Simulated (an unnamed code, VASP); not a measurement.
## Two plane-wave programs on Sn3PbS4

```
Sn Pb S
1.0
     5.92242    0.62908   -0.07427
     0.65196    6.10409    0.63671
    -0.07210    0.62321    5.96226
Sn Pb S
3 1 4
Direct
  0.03169 0.51029 0.51952
  0.52130 0.50116 0.07476
  0.42858 0.99159 0.47650
  0.93880 0.01462 0.95720
  0.46490 0.93908 0.92854
  0.98311 0.94569 0.46664
  0.56752 0.55434 0.50635
  0.06409 0.54324 0.07048
```

Change from the starting cell: cell x1, atoms moved at random (sigma 0.05 Å) and cell strained at random (1.5 %), then relaxed without symmetry.

Alike in both runs: functional PBE; k mesh 4 × 4 × 4; occupations gaussian, width 0.2 eV; no spin polarisation.

The unnamed code relaxed the structure, and its values are those at the end. VASP's run is a single point on that final structure, the one shown.

|  | VASP | unnamed code |
| --- | --- | --- |
| version | VASP 6.6.1 | unnamed code |
| potentials or method | VASP PAW PBE potentials, release 64 (Sn_d, Pb_d, S) | scalar-relativistic, plane waves, PAW |
| plane-wave cutoff (eV) | 520 | 420 |
| valence electrons in the cell | 80 | 80 |

The unnamed code gave:

| Item | Value |
| --- | --- |
| gap on the k mesh at the Fermi level (eV) | 1.07 |
| least direct gap on the mesh (eV) | 1.28 |
| pressure (GPa) | -0.1 |
| rms of the force components (eV/Å) | 0.010 |

Problem. Which values does VASP return?

Solution. gap on the k mesh at the Fermi level (eV): 1.06; least direct gap on the mesh (eV): 1.28; pressure (GPa): -0.1; rms of the force components (eV/Å): 0.010.

With one functional, cell and mesh, what is left measures potentials, basis and numerics.

Neither program's run includes spin-orbit coupling.

Cost of the runs:

- unnamed code: 174 s of wall time on 4 threads of an Arm Neoverse V1, started by `dft run input.yaml --threads 4 --pin off --max-ram 8192MiB --backend cpu --events-out ev --progress --plain --runs-dir out`.

Each run was timed once on a host shared with other jobs, which can slow it. The unnamed code's time covers its whole relaxation, of 18 steps. The unnamed code was a development build. These times show the scale of the cost.
